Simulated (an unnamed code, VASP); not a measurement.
# CuAu in VASP and in the unnamed code

INCAR

```
PREC = Accurate
ENCUT = 610
EDIFF = 1E-8
ISMEAR = -1
SIGMA = 0.05
LREAL = False
LASPH = True
NELM = 120
ALGO = Normal
ISIF = 2
LWAVE = False
LCHARG = False
GGA = PS
LEFG = True
NBANDS = 26
GGA_COMPAT = False
```

File KPOINTS:

```
Automatic mesh
0
Gamma
  11 11 8
```

File POSCAR:

```
CuAu
1.0
    2.8507024026      0.0000000000      0.0000000000
    0.0000000000      2.8507024026      0.0000000000
    0.0000000000      0.0000000000      3.5816088600
Cu Au
1 1
Direct
    0.4400000000      0.4400000000      0.4400000000
    0.0600000000      0.0600000000      0.0600000000
```

Input for the unnamed code:

```yaml
crystal:
  lattice:
    - [2.8507024026, 0.0, 0.0]
    - [0.0, 2.8507024026, 0.0]
    - [0.0, 0.0, 3.58160886]
  atoms:
    - { symbol: Cu, position: [0.44, 0.44, 0.44] }
    - { symbol: Au, position: [0.06, 0.06, 0.06] }
kpoints:
  mp_grid: { grid: [11, 11, 8] }
scf:
  occupations: { method: fermi_dirac, width: 0.05 }
hamiltonian:
  xc: pbesol
  pseudopotentials: { kind: paw }
output:
  forces: true
  stress: true
  eigenvalues: true
  efg: { contact_densities: true }
  populations: true
```

Change from the starting cell: shortest bond scaled by 0.76, PAW files.

Alike in both runs: task electric field gradients; functional PBEsol; k mesh 11 × 11 × 8; occupations fermi-dirac, width 0.05 eV; no spin polarisation.

|  | VASP | unnamed code |
| --- | --- | --- |
| version | VASP 6.6.1 | unnamed code |
| potentials or method | VASP PAW PBE potentials, release 64 (Cu_sv_GW, Au_sv_GW) | PAW with the unnamed code's default frozen-core files, scalar-relativistic |
| plane-wave cutoff (eV) | 610 | 420 |
| valence electrons in the cell | 38 | 38 |

|  | VASP | unnamed code | unnamed code less VASP |
| --- | --- | --- | --- |
| rms of the force components (eV/Å) | 5.174 | 5.142 | -0.0326 |
| size of Vzz on the site where it differs most (V/Å²) | 11.8 | 8.8 | -3.06 |

VASP's potentials were made for PBE, not for PBEsol. Atom by atom the forces differ by 0.033 eV/Å (rms over components).

Neither program's run includes spin-orbit coupling.

Run times:

|  | VASP | unnamed code |
| --- | --- | --- |
| wall time | not given | 23 s |
| run on | 1 core | 1 thread |
| processor | Intel Xeon 6975P-C (Granite Rapids) | Arm Neoverse V1 |
| launch command | `mpirun -np 1 vasp_std > vasp.out` | `dft run input.yaml --threads 1 --pin off --max-ram 2048MiB --backend cpu --events-out ev --progress --plain --runs-dir out` |

Each run was timed once on a shared host, so it is rough. A run may also have computed things that aren't shown. The unnamed code was a development build.
